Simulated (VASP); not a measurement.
# MgZrH4 (P4/mmm) in VASP: further runs

The runs below take MgZrH4 through relaxation of cell and atoms, single point, with PBE.

Everything below comes from runs of VASP 6.6.1. Logs are shortened: lines on timing, memory, paths and dates and some standing lists are left out, and cuts for length are marked.

### 1 The cell of the first run

Symmetry: P4/mmm, No. 123, tetragonal system. The conventional cell has a = 3.142 Å, b = 3.142 Å, c = 5.338 Å, α = 90.00°, β = 90.00°, γ = 90.00°. Within 2.8 Å of Mg (site symmetry 4/mmm) lie 10 H at 2.11 to 2.29 Å. Within 2.8 Å of Zr (site symmetry 4/mmm) lie 10 H at 2.11 to 2.29 Å. H (site symmetry 4mm) has 1 H at 1.12 Å within 1.5 Å. H (site symmetry 4mm) has 1 H at 1.12 Å within 1.5 Å.

The cell was generated, and may not be a known phase.

### 2 Relaxation of cell and atoms, PBE

INCAR reads:

```
SYSTEM = MgZrH4
ALGO = Normal ; EDIFF = 1E-7
EDIFFG = -0.08 ; ENCUT = 600
GGA = PE ; GGA_COMPAT = .FALSE.
IBRION = 2 ; ISIF = 3
ISMEAR = 0 ; LASPH = .TRUE.
LCHARG = .FALSE. ; LREAL = .FALSE.
LWAVE = .FALSE. ; NELM = 120
NELMIN = 4 ; NSW = 36
PREC = Accurate ; SIGMA = 0.15
```

KPOINTS reads:

```
k-points
0
G
  4 4 2
  0 0 0
```

POSCAR reads:

```
MgZrH4
1.0
    3.1424439200      0.0000000000      0.0000000000
    0.0000000000      3.1424439200      0.0000000000
    0.0000000000      0.0000000000      5.3379694200
Mg Zr H
1 1 4
Direct
    0.5000000000      0.5000000000      0.5000000000
    0.0000000000      0.0000000000      0.0000000000
    0.0000000000      0.0000000000      0.6051139800
    0.5000000000      0.5000000000      0.1052580000
    0.5000000000      0.5000000000      0.8947420000
    0.0000000000      0.0000000000      0.3948860200
```

Potentials or basis: VASP PAW PBE potentials, release 64 (Mg, Zr_sv, H).

Command:

```
$ cat potpaw_PBE.64/Mg/POTCAR potpaw_PBE.64/Zr_sv/POTCAR potpaw_PBE.64/H/POTCAR > POTCAR
$ mpirun -np 1 vasp_std > vasp.out
```

OUTCAR:

```text
SYSTEM = MgZrH4
   EDIFF = 1E-7
   EDIFFG = -0.08
   ENCUT = 600
   GGA = PE
   IBRION = 2
   ISIF = 3
   ISMEAR = 0
   LASPH = .TRUE.
   LREAL = .FALSE.
   NELM = 120
   NELMIN = 4
   NSW = 36
   PREC = Accurate

 ion  position               nearest neighbor table
   1  0.500  0.500  0.500-   4 2.11   5 2.11   2 3.47   2 3.47   2 3.47   2 3.47   2 3.47   2 3.47
                             2 3.47   2 3.47
   2  0.000  0.000  0.000-   3 2.11   6 2.11   5 2.29   4 2.29   4 2.29   5 2.29   4 2.29   5 2.29
                             4 2.29   5 2.29   1 3.47   1 3.47   1 3.47   1 3.47   1 3.47   1 3.47
   3  0.000  0.000  0.605-   2 2.11
   4  0.500  0.500  0.105-   1 2.11   2 2.29   2 2.29   2 2.29   2 2.29
   5  0.500  0.500  0.895-   1 2.11   2 2.29   2 2.29   2 2.29   2 2.29
   6  0.000  0.000  0.395-   2 2.11

  LATTYP: Found a simple tetragonal cell.
 ALAT       =     3.1424439200
 C/A-ratio  =     1.6986681563

  Lattice vectors:

 A1 = (   3.1424439200,   0.0000000000,   0.0000000000)
 A2 = (   0.0000000000,   3.1424439200,   0.0000000000)
 A3 = (   0.0000000000,   0.0000000000,   5.3379694200)

Analysis of symmetry for initial positions (statically):
=====================================================================
 Subroutine PRICEL returns:
 Original cell was already a primitive cell.

 Routine SETGRP: Setting up the symmetry group for a
 simple tetragonal supercell.

 Subroutine GETGRP returns: Found 16 space group operations
 (whereof 16 operations were pure point group operations)
 out of a pool of 16 trial point group operations.

The static configuration has the point symmetry D_4h.

Analysis of symmetry for dynamics (positions and initial velocities):
=====================================================================
 Subroutine PRICEL returns:
 Original cell was already a primitive cell.

 Routine SETGRP: Setting up the symmetry group for a
 simple tetragonal supercell.

 Subroutine GETGRP returns: Found 16 space group operations
 (whereof 16 operations were pure point group operations)
 out of a pool of 16 trial point group operations.

The dynamic configuration has the point symmetry D_4h.

 Subroutine INISYM returns: Found 16 space group operations
 (whereof 16 operations are pure point group operations),
 and found     1 'primitive' translations

[... 95 lines left out ...]
   ISIF   =      3    stress and relaxation
   ISYM   =      2    0-nonsym 1-usesym 2-fastsym
   POTIM  = 0.5000    time-step for ionic-motion
   TEBEG  =    0.0;   TEEND  =   0.0 temperature during run
   PSTRESS=    0.0 pullay stress
   NELECT =      18.0000    total number of electrons
   NUPDOWN=      -1.0000    fix difference up-down
   EMIN   =  10.00;   EMAX   =-10.00  energy-range for DOS
   EFERMI =   0.00;   METHOD = LEGACY
   ISMEAR =     0;   SIGMA  =   0.15  broadening in eV -4-tet -1-fermi 0-gaus
   EFERMI_NEDOS =   21; number of points for ismear=-14 and -15
   IALGO  =     38    algorithm
   IMIX   =      4    mixing-type and parameters
     AMIX     =   0.40;   BMIX     =  1.00
     AMIX_MAG =   1.60;   BMIX_MAG =  1.00
  volume/ion in A,a.u.               =       8.79        59.29
  Fermi-wavevector in a.u.,A,eV,Ry     =   1.144270  2.162357 17.814849  1.309354
  Thomas-Fermi vector in A             =   2.280963
   LORBIT       =      0    0 simple, 1 ext, 2 COOP (PROOUT), +10 PAW based schemes
   GGA     = PE    functional components
   LHFCALC =     F    Hartree Fock is set to
   AEXX    =    0.0000 exact exchange contribution
   IVDW    =     0    specifies the selected vdW correction
   LEPSILON=     F    determine dielectric tensor
   LRPA    =     F    only Hartree local field effects (RPA)
 conjugate gradient relaxation of ions
 non-spin polarized calculation
 Gauss-broadening in eV      SIGMA  =   0.15
  energy-cutoff  :      600.00
  volume of cell :       52.71
 maximum number of plane-waves:      1780
 NGX is ok and might be reduce to    28

--------------------------------------- Ionic step        1  -------------------------------------------

 number of electron      18.0000003 magnetization

 Free energy of the ion-electron system (eV)
  ---------------------------------------------------
  ext. energy  EPLUGINS =         0.00000000
  ---------------------------------------------------
  free energy    TOTEN  =       -22.20453342 eV

  energy without entropy =      -22.17017600  energy(sigma->0) =      -22.18735471

------------------------ aborting loop because EDIFF is reached ----------------------------------------

  FORCE on cell =-STRESS in cart. coord.  units (eV):
  Direction    XX          YY          ZZ          XY          YZ          ZX
  --------------------------------------------------------------------------------------
  -------------------------------------------------------------------------------------
  Total        0.1577730      0.1577730      0.5864637      0.0000000      0.0000000      0.0000000
  in kB        4.7954814      4.7954814     17.8254517      0.0000000      0.0000000      0.0000000
  external PRESSURE =       9.1388048 kB  Pullay stress =       0.0000000 kB
[... 101 lines left out ...]
  FREE ENERGIE OF THE ION-ELECTRON SYSTEM (eV)
  ---------------------------------------------------
  free  energy   TOTEN  =       -22.7077358911 eV

  energy  without entropy=      -22.6676644746  energy(sigma->0) =      -22.68770018

[... ionic steps 4 to 12 ...]

--------------------------------------- Ionic step       13  -------------------------------------------

 number of electron      18.0000000 magnetization

------------------------ aborting loop because EDIFF is reached ----------------------------------------
[... 75 lines left out ...]
--------------------------------------- Ionic step       15  -------------------------------------------

 number of electron      17.9999999 magnetization

 Free energy of the ion-electron system (eV)
  ---------------------------------------------------
  ext. energy  EPLUGINS =         0.00000000
  ---------------------------------------------------
  free energy    TOTEN  =       -23.30613746 eV

  energy without entropy =      -23.27758738  energy(sigma->0) =      -23.29186242

 E-fermi :   6.5632     XC(G=0): -10.3877

 val. band max:        6.4741252439   @ k =   0.2500   0.2500   0.0000
 cond. band min:       6.5856735767   @ k =   0.2500   0.2500   0.5000
 fundamental gap:      0.1115483328
 Fermi energy:         6.5631514456

 k-point     1 :       0.0000    0.0000    0.0000
  band No.  band energies     occupation
      1     -42.9623      2.00000
      2     -21.1071      2.00000
      3     -20.4677      2.00000
      4     -20.4677      2.00000
      5      -3.9129      2.00000
      6      -0.6240      2.00000
      7       0.0315      2.00000
      8       4.2777      2.00000
      9       6.7303      0.11503
     10       7.1689      0.00000
     11       9.0498      0.00000
     12       9.0498      0.00000
     13      10.9596      0.00000
[... 207 lines left out ...]
  FREE ENERGIE OF THE ION-ELECTRON SYSTEM (eV)
  ---------------------------------------------------
  free  energy   TOTEN  =       -23.3061374576 eV

  energy  without entropy=      -23.2775873768  energy(sigma->0) =      -23.29186242

 reached required accuracy - stopping structural energy minimisation
```

CONTCAR:

```text
MgZrH4
   1.00000000000000
     2.9481152952639471   -0.0000000000000000    0.0000000000000000
     0.0000000000000000    2.9481152952639471   -0.0000000000000000
     0.0000000000000000   -0.0000000000000000    6.0103680444159382
  Mg              Zr              H
     1     1     4
Direct
     0.5000000000000000    0.5000000000000000    0.5000000000000000
     1.0000000000000000    0.0000000000000000    0.0000000000000000
     0.0000000000000000    0.0000000000000000    0.6589016194135608
     0.5000000000000000    0.5000000000000000    0.1511913865978251
     0.5000000000000000    0.5000000000000000    0.8488086134021748
     0.0000000000000000    0.0000000000000000    0.3410983805864390

  0.00000000E+00  0.00000000E+00  0.00000000E+00
  0.00000000E+00  0.00000000E+00  0.00000000E+00
  0.00000000E+00  0.00000000E+00  0.00000000E+00
  0.00000000E+00  0.00000000E+00  0.00000000E+00
  0.00000000E+00  0.00000000E+00  0.00000000E+00
  0.00000000E+00  0.00000000E+00  0.00000000E+00
```

It took 4 min on 1 thread of Intel Xeon 8481C, shared host; peak memory 0.2 GiB.

Results:

```
Free energy                           : -23.3061 eV
Relaxed volume                        : 8.71 Å³/atom
Relaxed cell                          : a = 2.948 Å, b = 2.948 Å, c = 6.010 Å, α = 90.00°, β = 90.00°, γ = 90.00°
Space group after relaxing (to 0.1 Å) : P4/mmm (No. 123)
Energy gained by relaxing             : 183.6 meV/atom
Ionic steps                           : 15
Pressure after relaxing               : 0.7 GPa
Largest force after relaxing          : 0.042 eV/Å
Band gap on the k mesh                : zero (bands 9 and 10 overlap by 2.02 eV)
```

Forces in eV/Å, atoms in the order of the input:
```
Mg   0.000  0.000  0.000
Zr   0.000  0.000  0.000
H    0.000  0.000  0.028
H    0.000  0.000 -0.042
H    0.000  0.000  0.042
H    0.000  0.000 -0.028
```

Step by step:
```tsv
step	energy change (eV)	largest force (eV/Å)	pressure (GPa)	volume (Å³)
1	0.0000	1.1781	0.91	52.71
2	-0.1770	0.8631	-0.21	53.10
3	-0.5032	0.4053	-1.02	54.25
4	-0.5397	0.3859	-0.44	54.83
5	-0.6355	0.5767	-0.85	55.02
6	-0.7143	1.0478	-1.86	55.39
7	-0.8144	0.8838	-2.30	55.05
8	-1.0072	0.6235	-2.39	53.99
9	-0.9723	0.7991	2.43	51.69
10	-1.0551	0.5231	-0.94	52.87
11	-1.0584	0.4230	-1.54	53.21
12	-1.0832	0.2895	-0.44	52.63
13	-1.0973	0.0624	1.47	51.73
14	-1.0973	0.0753	1.36	51.78
15	-1.1016	0.0425	0.67	52.24
```

Final structure:
```yaml
crystal:
  lattice:
    - [2.94812, 0.00000, 0.00000]
    - [0.00000, 2.94812, 0.00000]
    - [0.00000, 0.00000, 6.01037]
  atoms:
    - { symbol: Mg, position: [0.50000, 0.50000, 0.50000] }
    - { symbol: Zr, position: [0.00000, 0.00000, 0.00000] }
    - { symbol: H, position: [0.00000, 0.00000, 0.65890] }
    - { symbol: H, position: [0.50000, 0.50000, 0.15119] }
    - { symbol: H, position: [0.50000, 0.50000, 0.84881] }
    - { symbol: H, position: [0.00000, 0.00000, 0.34110] }
```

Caveat: the k points lie up to 0.53 Å⁻¹ apart in the final cell, too coarse for converged energies and pressures of a metal; the relaxation stopped at a loose force limit of 0.08 eV/Å, so its end isn't a converged minimum.

### 3 Relaxation of cell and atoms, PBE

This run uses another cell than the first one, of 10.54 Å³/atom.

INCAR reads:

```
ALGO = Normal ; EDIFF = 1E-7
EDIFFG = -0.08 ; ENCUT = 600
GGA = PE ; GGA_COMPAT = F
IBRION = 2 ; ISIF = 3
ISMEAR = 0 ; LASPH = T
LCHARG = F ; LREAL = F
LWAVE = F ; NELM = 120
NELMIN = 4 ; NSW = 36
PREC = Accurate ; SIGMA = 0.15
```

KPOINTS reads:

```
k-points
0
Gamma
  3 3 3
```

POSCAR reads:

```
MgZrH4
1.0
    3.5351531400      0.0000000000      0.0000000000
    0.0000000000      3.5351531400      0.0000000000
    0.0000000000      0.0000000000      5.0626059500
Mg Zr H
1 1 4
Direct
    0.0000000000      0.0000000000      0.0000000000
    0.5000000000      0.5000000000      0.0000000000
    0.7187552600      0.0000000000      0.5000000000
    0.2812447400      0.0000000000      0.5000000000
    0.0000000000      0.2812447400      0.5000000000
    0.0000000000      0.7187552600      0.5000000000
```

Potentials or basis: VASP PAW PBE potentials, release 64 (Mg, Zr_sv, H).

Command:

```
$ cat potpaw_PBE.64/Mg/POTCAR potpaw_PBE.64/Zr_sv/POTCAR potpaw_PBE.64/H/POTCAR > POTCAR
$ mpirun -np 1 vasp_std > vasp.out
```

OUTCAR:

```text
EDIFF = 1E-7
   EDIFFG = -0.08
   ENCUT = 600
   GGA = PE
   IBRION = 2
   ISIF = 3
   ISMEAR = 0
   LASPH = T
   LREAL = F
   NELM = 120
   NELMIN = 4
   NSW = 36
   PREC = Accurate

 ion  position               nearest neighbor table
   1  0.000  0.000  0.000-   2 2.50   2 2.50   2 2.50   2 2.50
   2  0.500  0.500  0.000-   1 2.50   1 2.50   1 2.50   1 2.50
   3  0.719  0.000  0.500-
   4  0.281  0.000  0.500-
   5  0.000  0.281  0.500-
   6  0.000  0.719  0.500-

  LATTYP: Found a simple tetragonal cell.
 ALAT       =     3.5351531400
 C/A-ratio  =     1.4320754291

  Lattice vectors:

 A1 = (   3.5351531400,   0.0000000000,   0.0000000000)
 A2 = (   0.0000000000,   3.5351531400,   0.0000000000)
 A3 = (   0.0000000000,   0.0000000000,   5.0626059500)

Analysis of symmetry for initial positions (statically):
=====================================================================
 Subroutine PRICEL returns:
 Original cell was already a primitive cell.

 Routine SETGRP: Setting up the symmetry group for a
 simple tetragonal supercell.

 Subroutine GETGRP returns: Found 16 space group operations
[... 153 lines left out ...]
  free energy    TOTEN  =       -15.58003421 eV

  energy without entropy =      -15.51476963  energy(sigma->0) =      -15.54740192

------------------------ aborting loop because EDIFF is reached ----------------------------------------

  FORCE on cell =-STRESS in cart. coord.  units (eV):
  Direction    XX          YY          ZZ          XY          YZ          ZX
  --------------------------------------------------------------------------------------
  -------------------------------------------------------------------------------------
  Total        8.7700660      8.7700660     -4.2568937      0.0000000      0.0000000      0.0000000
  in kB      222.0868559    222.0868559   -107.7985193      0.0000000      0.0000000      0.0000000
  external PRESSURE =     112.1250642 kB  Pullay stress =       0.0000000 kB
[... 298 lines left out ...]
  band No.  band energies     occupation
      1     -44.9503      2.00000
      2     -23.0447      2.00000
      3     -22.9727      2.00000
      4     -22.9721      2.00000
      5      -3.0474      2.00000
      6      -0.0071      2.00000
      7       0.4690      2.00000
      8       3.9272      2.00000
      9       4.9824      0.76524
     10       5.3386      0.00026
     11       5.4509      0.00000
     12       6.8158      0.00000
     13       7.5286      0.00000

[... ionic steps 4 to 15 ...]

--------------------------------------- Ionic step       16  -------------------------------------------

 number of electron      17.9999992 magnetization

------------------------ aborting loop because EDIFF is reached ----------------------------------------
[... 75 lines left out ...]
--------------------------------------- Ionic step       18  -------------------------------------------

 number of electron      17.9999992 magnetization

 Free energy of the ion-electron system (eV)
  ---------------------------------------------------
  ext. energy  EPLUGINS =         0.00000000
  ---------------------------------------------------
  free energy    TOTEN  =       -20.24952741 eV

  energy without entropy =      -20.22192082  energy(sigma->0) =      -20.23572411

 E-fermi :   6.2139     XC(G=0): -10.4135

 val. band max:        6.0967408779   @ k =   0.0000   0.0000   0.0000
 cond. band min:       6.2463383729   @ k =   0.3333   0.0000   0.3333
 fundamental gap:      0.1495974951
 Fermi energy:         6.2138967100
[... 127 lines left out ...]
  FREE ENERGIE OF THE ION-ELECTRON SYSTEM (eV)
  ---------------------------------------------------
  free  energy   TOTEN  =       -20.2495274078 eV

  energy  without entropy=      -20.2219208154  energy(sigma->0) =      -20.23572411

 reached required accuracy - stopping structural energy minimisation
```

CONTCAR:

```text
MgZrH4
   1.00000000000000
     4.3022782895153879   -0.0000000000000000   -0.0000000000000000
     0.0000000000000000    4.3022782895153879   -0.0000000000000000
    -0.0000000000000000    0.0000000000000000    2.8672973524245386
  Mg              Zr              H
     1     1     4
Direct
     0.0000000000000000    0.0000000000000000    0.0000000000000000
     0.5000000000000000    0.5000000000000000    0.0000000000000000
     0.6419507451559628    0.0000000000000000    0.5000000000000000
     0.3580492548440374    0.0000000000000000    0.5000000000000000
     0.0000000000000000    0.3580492548440374    0.5000000000000000
     0.0000000000000000    0.6419507451559628    0.5000000000000000

  0.00000000E+00  0.00000000E+00  0.00000000E+00
  0.00000000E+00  0.00000000E+00  0.00000000E+00
  0.00000000E+00  0.00000000E+00  0.00000000E+00
  0.00000000E+00  0.00000000E+00  0.00000000E+00
  0.00000000E+00  0.00000000E+00  0.00000000E+00
  0.00000000E+00  0.00000000E+00  0.00000000E+00
```

It took 69 s on 1 thread of Intel Xeon 8481C, shared host; peak memory 0.19 GiB.

What came out:

* Free energy: -20.2495 eV
* Relaxed volume: 8.85 Å³/atom
* Relaxed cell: a = 4.302 Å, b = 4.302 Å, c = 2.867 Å, α = 90.00°, β = 90.00°, γ = 90.00°
* Space group after relaxing (to 0.1 Å): P4/mmm (No. 123)
* Energy gained by relaxing: 778.2 meV/atom
* Ionic steps: 18
* Pressure after relaxing: -0.3 GPa
* Largest force after relaxing: 0.020 eV/Å
* Band gap on the k mesh: zero (bands 9 and 10 overlap by 1.08 eV)

Forces in eV/Å, atoms in the order of the input:
```
Mg   0.000  0.000  0.000
Zr   0.000  0.000  0.000
H   -0.020  0.000  0.000
H    0.020  0.000  0.000
H    0.000  0.020  0.000
H    0.000 -0.020  0.000
```

The path:
```
step  energy change (eV)  largest force (eV/Å)  pressure (GPa)  volume (Å³)
   1              0.0000                0.1107           11.21        63.27
   2             -0.9532                0.2610           -0.21        70.02
   3             -1.2789                0.4012           -6.47        75.59
   4             -1.3280                0.4581           -8.22        77.79
   5             -2.2735                0.4729           -9.95        72.92
   6             -3.1135                1.7470            7.94        54.11
   7             -3.4995                0.1301           -9.03        65.09
   8             -3.7440                0.8307           -3.71        59.56
   9             -3.7392                0.6433           -5.38        60.86
  10             -3.9932                0.7849           -0.73        55.44
  11             -4.0834                0.8986            7.43        49.71
  12             -4.2165                0.7553            8.09        48.91
  13             -4.3953                0.1924           12.14        46.54
  14             -4.6018                0.0785            5.04        49.70
  15             -4.6582                0.0221           -2.27        54.63
  16             -4.6672                0.0226           -0.73        53.36
  17             -4.6673                0.0234           -0.49        53.18
  18             -4.6695                0.0203           -0.28        53.07
```

Final structure:
```
Mg Zr H
1.0
     4.30228    0.00000    0.00000
     0.00000    4.30228    0.00000
     0.00000    0.00000    2.86730
Mg Zr H
1 1 4
Direct
  0.00000 0.00000 0.00000
  0.50000 0.50000 0.00000
  0.64195 0.00000 0.50000
  0.35805 0.00000 0.50000
  0.00000 0.35805 0.50000
  0.00000 0.64195 0.50000
```

Levels at points of the mesh, in eV from the Fermi level:
| k point | band 5 | band 6 | band 7 | band 8 | band 9 | band 10 | band 11 | band 12 | band 13 |
| --- | --- | --- | --- | --- | --- | --- | --- | --- | --- |
| (0.00, 0.00, 0.00) | -10.78 | -6.97 | -2.11 | -2.09 | -2.09 | -0.12 | 3.29 | 3.38 | 3.38 |

Caveat: the k points lie up to 0.73 Å⁻¹ apart in the final cell, too coarse for converged energies and pressures of a metal; the volume moved by over 15 % at a fixed basis, so the end points are rough.

[end of part 1 of 2]

The gap in the log of VASP goes by the Fermi energy; the results here count the filled bands.